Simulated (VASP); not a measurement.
Set up this calculation in VASP 6.6.1, as the native input.

- Task: single point
- Functional: SVWN5
- Potentials or basis: VASP PAW PBE potentials, release 64 (As, Al)
- Cutoff: 500 eV
- k mesh: 8 × 8 × 8
- Occupations: fermi-dirac, width 0.05 eV
- Spin: no spin polarisation
- Dipole correction: no
- Further INCAR settings: ALGO = Normal; EDIFF = 1e-06; NBANDS = 11

The structure of AlAs lies in POSCAR:

```
AlAs
1.0
    0.0000000000      2.8138956055      2.8138956055
    2.8138956055      0.0000000000      2.8138956055
    2.8138956055      2.8138956055      0.0000000000
As Al
1 1
Direct
    0.7500000000      0.7500000000      0.7500000000
    0.0000000000      0.0000000000      0.0000000000
```

One way to write it, as run:

INCAR

```
SYSTEM = AlAs
ALGO = Normal ; EDIFF = 1E-6
ENCUT = 500 ; GGA = VW
GGA_COMPAT = .FALSE. ; ISIF = 2
ISMEAR = -1 ; LASPH = .TRUE.
LCHARG = .TRUE. ; LELF = .TRUE.
LREAL = .FALSE. ; LVHAR = .TRUE.
LWAVE = .FALSE. ; NBANDS = 11
NELM = 120 ; PREC = Accurate
SIGMA = 0.05
```

KPOINTS

```
k-points
0
G
  8 8 8
  0 0 0
```

Potentials or basis: VASP PAW PBE potentials, release 64 (As, Al).

Launch:

```console
$ cat potpaw_PBE.64/As/POTCAR potpaw_PBE.64/Al/POTCAR > POTCAR
$ mpirun -np 1 vasp_std > vasp.out
```

It gave:

| Item | Value |
| --- | --- |
| Pressure | 0.5 GPa |
| Band gap on the k mesh | 1.31 eV (least direct gap 2.00 eV) |

Caveat: the PAW data sets were made with another functional, which shifts forces and pressure a little.

Wall time 24 s on 1 thread of Intel Xeon 8259CL, with other jobs on the host, peak memory 0.15 GiB.
